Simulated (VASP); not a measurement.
# Ni (P6_3/mmc) in VASP: notebook

Ni is run at these levels: PBE; tasks: single point.

Everything below comes from runs of VASP 6.6.1. Logs are shortened: lines on timing, memory, paths and dates and some standing lists are left out, and cuts for length are marked.

**1. The cell of the first run**

The structure is hexagonal, space group P6_3/mmc (No. 194). The conventional cell has a = 2.488 Å, b = 2.488 Å, c = 4.093 Å, α = 90.00°, β = 90.00°, γ = 120.00°. Within 3.3 Å of Ni (site symmetry -6m2) lie 12 Ni at 2.49 to 2.50 Å.

This isn't the form of Ni at room conditions, which is fcc.

**2. Single point, PBE, collinear spin, ferromagnetic start**

The input, INCAR:

```
ALGO = Normal
EDIFF = 1E-6
ENCUT = 520
GGA = PE
ISIF = 2
ISMEAR = -1
ISPIN = 2
LASPH = T
LCHARG = T
LELF = T
LMAXMIX = 4
LORBIT = 11
LREAL = F
LVHAR = T
LWAVE = F
MAGMOM = 1 1
NBANDS = 21
NELM = 150
PREC = Accurate
SIGMA = 0.05
```

The input, KPOINTS:

```
k-points
0
Gamma
  18 18 10
```

The input, POSCAR:

```
Ni
1.0
    2.4880289159      0.0000000000      0.0000000000
   -1.2440144580      2.1546962465      0.0000000000
    0.0000000000      0.0000000000      4.0933895899
Ni
2
Direct
    0.3333333333      0.6666666667      0.2500000000
    0.6666666667      0.3333333333      0.7500000000
```

Potentials or basis: VASP PAW PBE potentials, release 64 (Ni).

Command:

```bash
$ cat potpaw_PBE.64/Ni/POTCAR > POTCAR
$ mpirun -np 1 vasp_std > vasp.out
```

OUTCAR:

```text
EDIFF = 1E-6
   ENCUT = 520
   GGA = PE
   ISIF = 2
   ISMEAR = -1
   ISPIN = 2
   LASPH = T
   LORBIT = 11
   LREAL = F
   NELM = 150
   PREC = Accurate

 ion  position               nearest neighbor table
   1  0.333  0.667  0.250-   2 2.50   2 2.50   2 2.50   2 2.50   2 2.50   2 2.50
   2  0.667  0.333  0.750-   1 2.50   1 2.50   1 2.50   1 2.50   1 2.50   1 2.50

  LATTYP: Found a hexagonal cell.
 ALAT       =     2.4880289159
 C/A-ratio  =     1.6452339295

  Lattice vectors:

 A1 = (   2.4880289159,   0.0000000000,   0.0000000000)
 A2 = (  -1.2440144580,   2.1546962465,   0.0000000000)
 A3 = (   0.0000000000,   0.0000000000,   4.0933895899)

Analysis of symmetry for initial positions (statically):
=====================================================================
 Subroutine PRICEL returns:
 Original cell was already a primitive cell.

 Routine SETGRP: Setting up the symmetry group for a
 hexagonal supercell.

 Subroutine GETGRP returns: Found 24 space group operations
 (whereof 12 operations were pure point group operations)
 out of a pool of 24 trial point group operations.

The static configuration has the point symmetry D_3d.
 The point group associated with its full space group is D_6h.

Analysis of symmetry for dynamics (positions and initial velocities):
=====================================================================
 Subroutine PRICEL returns:
 Original cell was already a primitive cell.

 Routine SETGRP: Setting up the symmetry group for a
 hexagonal supercell.

 Subroutine GETGRP returns: Found 24 space group operations
 (whereof 12 operations were pure point group operations)
 out of a pool of 24 trial point group operations.

The dynamic configuration has the point symmetry D_3d.
 The point group associated with its full space group is D_6h.

Analysis of structural, dynamic, and magnetic symmetry:
=====================================================================
 Subroutine PRICEL returns:
 Original cell was already a primitive cell.

 Routine SETGRP: Setting up the symmetry group for a
 hexagonal supercell.

 Subroutine GETGRP returns: Found 24 space group operations
 (whereof 12 operations were pure point group operations)
 out of a pool of 24 trial point group operations.

The overall configuration has the point symmetry D_3d.
 The point group associated with its full space group is D_6h.

 Subroutine INISYM returns: Found 24 space group operations
 (whereof 12 operations are pure point group operations),
 and found     1 'primitive' translations

----------------------------------------------------------------------------------------

                                     Primitive cell

  volume of cell :      21.9444

  direct lattice vectors                    reciprocal lattice vectors
     2.488028916  0.000000000  0.000000000     0.401924589  0.232051270  0.000000000
    -1.244014458  2.154696246  0.000000000     0.000000000  0.464102540  0.000000000
     0.000000000  0.000000000  4.093389590     0.000000000  0.000000000  0.244296317

  length of vectors
     2.488028916  2.488028916  4.093389590     0.464102540  0.464102540  0.244296317

  position of ions in fractional coordinates (direct lattice)
     0.333333333  0.666666667  0.250000000
     0.666666667  0.333333333  0.750000000

  ion indices of the primitive-cell ions
   primitive index   ion index
                 1           1
                 2           2

----------------------------------------------------------------------------------------

 KPOINTS: k-points

Automatic generation of k-mesh.
 Grid dimensions read from file:
 generate k-points for:   18   18   10

 Generating k-lattice:

  Cartesian coordinates                     Fractional coordinates (reciprocal lattice)
     0.022329144  0.012891737  0.000000000     0.055555556  0.000000000  0.000000000
     0.000000000  0.025783474  0.000000000     0.000000000  0.055555556  0.000000000
     0.000000000  0.000000000  0.024429632     0.000000000  0.000000000  0.100000000

  Length of vectors
     0.025783474  0.025783474  0.024429632

  Shift w.r.t. Gamma in fractional coordinates (k-lattice)
     0.000000000  0.000000000  0.000000000

 Subroutine IBZKPT returns following result:
 ===========================================

 Found    222 irreducible k-points:

 Following reciprocal coordinates:
            Coordinates               Weight
  0.000000  0.000000  0.000000      1.000000
  0.055556  0.000000  0.000000      6.000000
  0.111111  0.000000  0.000000      6.000000
  0.166667 -0.000000  0.000000      6.000000
  0.222222 -0.000000  0.000000      6.000000
  0.277778  0.000000  0.000000      6.000000
[... 16 lines left out ...]
  0.333333  0.111111  0.000000     12.000000
  0.388889  0.111111  0.000000     12.000000
 [... further k-points ...]
   k-points           NKPTS =    222   k-points in BZ     NKDIM =    222   number of bands    NBANDS=     21
   number of dos      NEDOS =    301   number of ions     NIONS =      2
   total plane-waves  NPLWV =  12000
   dimension x,y,z NGX =    20 NGY =   20 NGZ =   30
   dimension x,y,z NGXF=    40 NGYF=   40 NGZF=   60
   ions per type =               2
   NGX,Y,Z   is equivalent  to a cutoff of  13.36, 13.36, 12.18 a.u.
   NGXF,Y,Z  is equivalent  to a cutoff of  26.73, 26.73, 24.37 a.u.
 SYSTEM =  unknown system
   PREC   = accura    normal or accurate (medium, high low for compatibility)
   ISTART =      0    job   : 0-new  1-cont  2-samecut
   ICHARG =      2    charge: 1-file 2-atom 10-const
   ISPIN  =      2    spin polarized calculation?
   LNONCOLLINEAR =      F non collinear calculations
   LSORBIT =      F    spin-orbit coupling
   LASPH  =      T    aspherical Exc in radial PAW
   ENCUT  =  520.0 eV  38.22 Ry    6.18 a.u.   4.63  4.63  7.61*2*pi/ulx,y,z
   NELM   =    150;   NELMIN=  2; NELMDL= -5     # of ELM steps
   EDIFF  = 0.1E-05   stopping-criterion for ELM
   LREAL  =      F    real-space projection
   EDIFFG = 0.1E-04   stopping-criterion for IOM
   NSW    =      0    number of steps for IOM
   IBRION =     -1    ionic relax: 0-MD 1-quasi-New 2-CG
   NFREE  =      0    steps in history (QN), initial steepest desc. (CG)
   ISIF   =      2    stress and relaxation
   ISYM   =      2    0-nonsym 1-usesym 2-fastsym
   POTIM  = 0.5000    time-step for ionic-motion
   TEBEG  =    0.0;   TEEND  =   0.0 temperature during run
   PSTRESS=    0.0 pullay stress
   NELECT =      20.0000    total number of electrons
   NUPDOWN=      -1.0000    fix difference up-down
   EMIN   =  10.00;   EMAX   =-10.00  energy-range for DOS
   EFERMI =   0.00;   METHOD = LEGACY
   ISMEAR =    -1;   SIGMA  =   0.05  broadening in eV -4-tet -1-fermi 0-gaus
   EFERMI_NEDOS =   21; number of points for ismear=-14 and -15
   IALGO  =     38    algorithm
   IMIX   =      4    mixing-type and parameters
     AMIX     =   0.40;   BMIX     =  1.00
     AMIX_MAG =   1.60;   BMIX_MAG =  1.00
  volume/ion in A,a.u.               =      10.97        74.04
  Fermi-wavevector in a.u.,A,eV,Ry     =   1.587243  2.999454 34.277689  2.519339
  Thomas-Fermi vector in A             =   2.686430
   LORBIT       =     11    0 simple, 1 ext, 2 COOP (PROOUT), +10 PAW based schemes
   GGA     = PE    functional components
   LHFCALC =     F    Hartree Fock is set to
   AEXX    =    0.0000 exact exchange contribution
   IVDW    =     0    specifies the selected vdW correction
   LEPSILON=     F    determine dielectric tensor
   LRPA    =     F    only Hartree local field effects (RPA)
 spin polarized calculation
  energy-cutoff  :      520.00
  volume of cell :       21.94
 maximum number of plane-waves:       609
 NGX is ok and might be reduce to    20

 number of electron      20.0000001 magnetization       1.2283256

 Free energy of the ion-electron system (eV)
  ---------------------------------------------------
  ext. energy  EPLUGINS =         0.00000000
  ---------------------------------------------------
  free energy    TOTEN  =       -10.90542244 eV

  energy without entropy =      -10.86940863  energy(sigma->0) =      -10.88741553

 E-fermi :   9.2801     XC(G=0): -13.2040

 val. band max:        9.2798337976   @ k =   0.3889   0.2222   0.4000
 cond. band min:       9.2811046235   @ k =   0.2778   0.0556   0.4000
 fundamental gap:      0.0012708258
 Fermi energy:         9.2801197684

 spin component 1

 k-point     1 :       0.0000    0.0000    0.0000
  band No.  band energies     occupation
      1       0.3055      1.00000
      2       4.4870      1.00000
      3       6.8617      1.00000
      4       6.9692      1.00000
      5       6.9692      1.00000
      6       7.2283      1.00000
[... 13 lines left out ...]
     20      35.1568      0.00000
     21      39.6280      0.00000
[... 529 lines left out ...]
 k-point    24 :       0.3889    0.1111    0.0000
  band No.  band energies     occupation
      1       4.8970      1.00000
      2       5.2087      1.00000
      3       5.3682      1.00000
      4       6.5550      1.00000
      5       6.8455      1.00000
      6       7.0217      1.00000
[... 13 lines left out ...]
     20      33.8855      0.00000
     21      39.3939      0.00000

 [... further k-points ...]

 spin component 2

 k-point     1 :       0.0000    0.0000    0.0000
  band No.  band energies     occupation
      1       0.2713      1.00000
      2       4.8737      1.00000
      3       7.5488      1.00000
      4       7.6256      1.00000
      5       7.6256      1.00000
      6       7.9028      1.00000
[... 13 lines left out ...]
     20      35.2329      0.00000
     21      39.6895      0.00000
[... 529 lines left out ...]
 k-point    24 :       0.3889    0.1111    0.0000
  band No.  band energies     occupation
      1       5.1908      1.00000
      2       5.7122      1.00000
      3       5.8376      1.00000
      4       6.9082      1.00000
      5       7.4427      1.00000
      6       7.5980      1.00000
[... 13 lines left out ...]
     20      33.9816      0.00000
     21      39.3552      0.00000

 [... further k-points ...]

------------------------ aborting loop because EDIFF is reached ----------------------------------------

  FORCE on cell =-STRESS in cart. coord.  units (eV):
  Direction    XX          YY          ZZ          XY          YZ          ZX
  --------------------------------------------------------------------------------------
  -------------------------------------------------------------------------------------
  Total       -0.1474255     -0.1474255     -0.1479933      0.0000000     -0.0000000      0.0000000
  in kB      -10.7636243    -10.7636243    -10.8050793      0.0000000     -0.0000000      0.0000000
  external PRESSURE =     -10.7774426 kB  Pullay stress =       0.0000000 kB

 VOLUME and BASIS-vectors are now :
 -----------------------------------------------------------------------------
  energy-cutoff  :      520.00
  volume of cell :       21.94
      direct lattice vectors                 reciprocal lattice vectors
     2.488028916  0.000000000  0.000000000     0.401924589  0.232051270  0.000000000
    -1.244014458  2.154696246  0.000000000     0.000000000  0.464102540  0.000000000
     0.000000000  0.000000000  4.093389590     0.000000000  0.000000000  0.244296317

 POSITION                                       TOTAL-FORCE (eV/Angst)
 -----------------------------------------------------------------------------------
     -0.00000      1.43646      1.02335        -0.000000      0.000000     -0.000000
      1.24401      0.71823      3.07004         0.000000     -0.000000      0.000000
 -----------------------------------------------------------------------------------
    total drift:                               -0.000000      0.000000     -0.000000

  FREE ENERGIE OF THE ION-ELECTRON SYSTEM (eV)
  ---------------------------------------------------
  free  energy   TOTEN  =       -10.9054224362 eV

  energy  without entropy=      -10.8694086329  energy(sigma->0) =      -10.88741553

 total charge

# of ion       s       p       d       tot
------------------------------------------
    1        0.493   0.489   8.315   9.296
    2        0.493   0.489   8.315   9.296
--------------------------------------------------
tot          0.985   0.977  16.630  18.592

 magnetization (x)

# of ion       s       p       d       tot
------------------------------------------
    1       -0.005  -0.025   0.657   0.627
    2       -0.005  -0.025   0.657   0.627
--------------------------------------------------
tot         -0.010  -0.050   1.313   1.254
```

It took 5.2 min on 1 thread of Intel Xeon 8259CL, shared host; peak memory 0.25 GiB.

What came out:

* Free energy: -10.9054 eV
* Pressure: -1.1 GPa
* Net moment: 1.23 μB per cell
* Site moments: Ni +0.63 μB
* Valence electrons inside the program's atomic spheres: Ni 9.30

**3. Single point, PBE, collinear spin, ferromagnetic start**

The input, INCAR:

```
SYSTEM = Ni
PREC     = Accurate       ! precision mode
ENCUT    = 520            ! plane-wave cutoff, eV
EDIFF    = 1E-7           ! SCF threshold, eV
ISMEAR   = -1             ! smearing method
SIGMA    = 0.05           ! smearing width, eV
LREAL    = .FALSE.        ! projectors in reciprocal space
LASPH    = .TRUE.         ! aspherical terms in the spheres
NELM     = 150            ! most SCF steps
ALGO     = Normal         ! electronic algorithm
ISIF     = 2              ! what is computed and relaxed
LWAVE    = .FALSE.        ! write WAVECAR
LCHARG   = .TRUE.         ! write CHGCAR
ISPIN    = 2              ! spin polarisation
MAGMOM   = 1 1            ! initial moments
LORBIT   = 11             ! projections on sites
LMAXMIX  = 4              ! l up to which the mixer works
GGA      = PE             ! functional
LELF     = .TRUE.         ! ELF
LVHAR    = .TRUE.       
NBANDS   = 21             ! bands
```

The input, KPOINTS:

```
regular mesh
0
G
  18 18 10
  0 0 0
```

The input, POSCAR:

```
Ni
1.0
    2.4879501623      0.0000000000      0.0000000000
   -1.2439750812      2.1546280439      0.0000000000
    0.0000000000      0.0000000000      4.0933432781
Ni
2
Direct
    0.3333333333      0.6666666667      0.2500000000
    0.6666666667      0.3333333333      0.7500000000
```

Potentials or basis: VASP PAW PBE potentials, release 64 (Ni).

Command:

```bash
$ cat potpaw_PBE.64/Ni/POTCAR > POTCAR
$ mpirun -np 1 vasp_std > vasp.out
```

OUTCAR:

```text
SYSTEM = Ni
   PREC = Accurate
   ENCUT = 520
   EDIFF = 1E-7
   ISMEAR = -1
   LREAL = .FALSE.
   LASPH = .TRUE.
   NELM = 150
   ISIF = 2
   ISPIN = 2
   LORBIT = 11
   GGA = PE

 ion  position               nearest neighbor table
   1  0.333  0.667  0.250-   2 2.50   2 2.50   2 2.50   2 2.50   2 2.50   2 2.50
   2  0.667  0.333  0.750-   1 2.50   1 2.50   1 2.50   1 2.50   1 2.50   1 2.50

  LATTYP: Found a hexagonal cell.
 ALAT       =     2.4879501623
 C/A-ratio  =     1.6452673933

  Lattice vectors:

 A1 = (   2.4879501623,   0.0000000000,   0.0000000000)
 A2 = (  -1.2439750812,   2.1546280439,   0.0000000000)
 A3 = (   0.0000000000,   0.0000000000,   4.0933432781)

Analysis of symmetry for initial positions (statically):
=====================================================================
 Subroutine PRICEL returns:
 Original cell was already a primitive cell.

 Routine SETGRP: Setting up the symmetry group for a
 hexagonal supercell.
[... 777 lines left out ...]
      3       7.5493      1.00000
      4       7.6263      1.00000
      5       7.6263      1.00000
      6       7.9036      1.00000
[... 565 lines left out ...]
     20      33.9842      0.00000
     21      39.3575      0.00000

 [... further k-points ...]

------------------------ aborting loop because EDIFF is reached ----------------------------------------

  FORCE on cell =-STRESS in cart. coord.  units (eV):
  Direction    XX          YY          ZZ          XY          YZ          ZX
  --------------------------------------------------------------------------------------
  -------------------------------------------------------------------------------------
  Total       -0.1304561     -0.1304561     -0.1315529      0.0000000      0.0000000      0.0000000
  in kB       -9.5253948     -9.5253948     -9.6054749      0.0000000      0.0000000      0.0000000
  external PRESSURE =      -9.5520882 kB  Pullay stress =       0.0000000 kB

 VOLUME and BASIS-vectors are now :
 -----------------------------------------------------------------------------
  energy-cutoff  :      520.00
  volume of cell :       21.94
      direct lattice vectors                 reciprocal lattice vectors
     2.487950162  0.000000000  0.000000000     0.401937312  0.232058615  0.000000000
    -1.243975081  2.154628044  0.000000000     0.000000000  0.464117230  0.000000000
     0.000000000  0.000000000  4.093343278     0.000000000  0.000000000  0.244299081

 POSITION                                       TOTAL-FORCE (eV/Angst)
 -----------------------------------------------------------------------------------
     -0.00000      1.43642      1.02334         0.000000     -0.000000      0.000000
      1.24398      0.71821      3.07001        -0.000000      0.000000      0.000000
 -----------------------------------------------------------------------------------
    total drift:                               -0.000000      0.000000     -0.000000

  FREE ENERGIE OF THE ION-ELECTRON SYSTEM (eV)
  ---------------------------------------------------
  free  energy   TOTEN  =       -10.9054311419 eV

  energy  without entropy=      -10.8694230215  energy(sigma->0) =      -10.88742708

 total charge

# of ion       s       p       d       tot
------------------------------------------
    1        0.493   0.489   8.315   9.296
    2        0.493   0.489   8.315   9.296
--------------------------------------------------
tot          0.985   0.977  16.630  18.593

 magnetization (x)

# of ion       s       p       d       tot
------------------------------------------
    1       -0.005  -0.025   0.657   0.627
    2       -0.005  -0.025   0.657   0.627
--------------------------------------------------
tot         -0.010  -0.050   1.313   1.254
```

Wall time 5.5 min (1 thread of Intel Xeon 8259CL, shared host); peak memory 0.25 GiB.

Results:

| Item | Value |
| --- | --- |
| Free energy | -10.9054 eV |
| Pressure | -1.0 GPa |
| Net moment | 1.23 μB per cell |
| Site moments | Ni +0.63 μB |
| Valence electrons inside the program's atomic spheres | Ni 9.30 |

Levels at points of the mesh, in eV from the Fermi level:
Spin up:
```
           k point  band 9  band 10  band 11  band 12  band 13  band 14
(0.00, 0.00, 0.00)   -1.63    -0.72    -0.72    -0.37     5.50    22.58
(0.50, 0.00, 0.00)   -0.54    -0.49     1.15     3.01     9.24     9.76
(0.00, 0.00, 0.50)   -1.00    -1.00    -1.00    -1.00    14.13    14.13
(0.50, 0.00, 0.50)   -0.54    -0.54     1.45     1.45     6.72     6.72
```
Spin down:
```
           k point  band 7  band 8  band 9  band 10  band 11  band 12
(0.00, 0.00, 0.00)   -1.38   -0.97   -0.97    -0.43    -0.01    -0.01
(0.50, 0.00, 0.00)   -1.37    0.14    0.17     0.26     1.61     3.37
(0.00, 0.00, 0.50)   -1.70   -1.70   -0.30    -0.30    -0.30    -0.30
(0.50, 0.00, 0.50)   -0.39   -0.39    0.22     0.22     1.59     1.59
```
